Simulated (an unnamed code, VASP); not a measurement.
# Two plane-wave programs on CaF2

```
CELL_PARAMETERS angstrom
0.00000 2.50254 3.25330
2.50254 0.00000 3.25330
2.50254 2.50254 0.00000
ATOMIC_POSITIONS crystal
Ca 0.00000 0.00000 0.00000
F 0.25000 0.25000 0.25000
F 0.75000 0.75000 0.75000
```

Alike in both runs: task single point; functional PBE; k mesh 10 × 10 × 10; occupations gaussian, width 0.05 eV; no spin polarisation.

```csv
,VASP,unnamed code
version,VASP 6.6.1,unnamed code
potentials or method,"VASP PAW PBE potentials, release 64 (Ca_sv, F), cutoff 600 eV","scalar-relativistic, plane waves, PAW"
valence electrons in the cell,24,24
```

```tsv
	VASP	unnamed code	unnamed code less VASP
gap on the k mesh at the Fermi level (eV)	5.05	5.06	+0.016
least direct gap on the mesh (eV)	5.33	5.34	+0.017
pressure (GPa)	2.2	2.1	-0.14
traceless stress, the component that is largest in VASP (GPa)	-24.24	-24.36	-0.129
```

With one functional, cell and mesh, what is left measures potentials, basis and numerics.

Time and hardware:

- unnamed code: 12 s of wall time on 1 thread of an Intel Xeon at 2.5 GHz (Skylake/Cascade Lake), started by `dft run input.yaml --threads 1 --pin off --max-ram 2560MiB --backend cpu --events-out ev --progress --plain --runs-dir out`.

Each run was timed once on a host shared with other jobs, which can slow it. A run may also have computed things that aren't shown. The unnamed code was a development build.
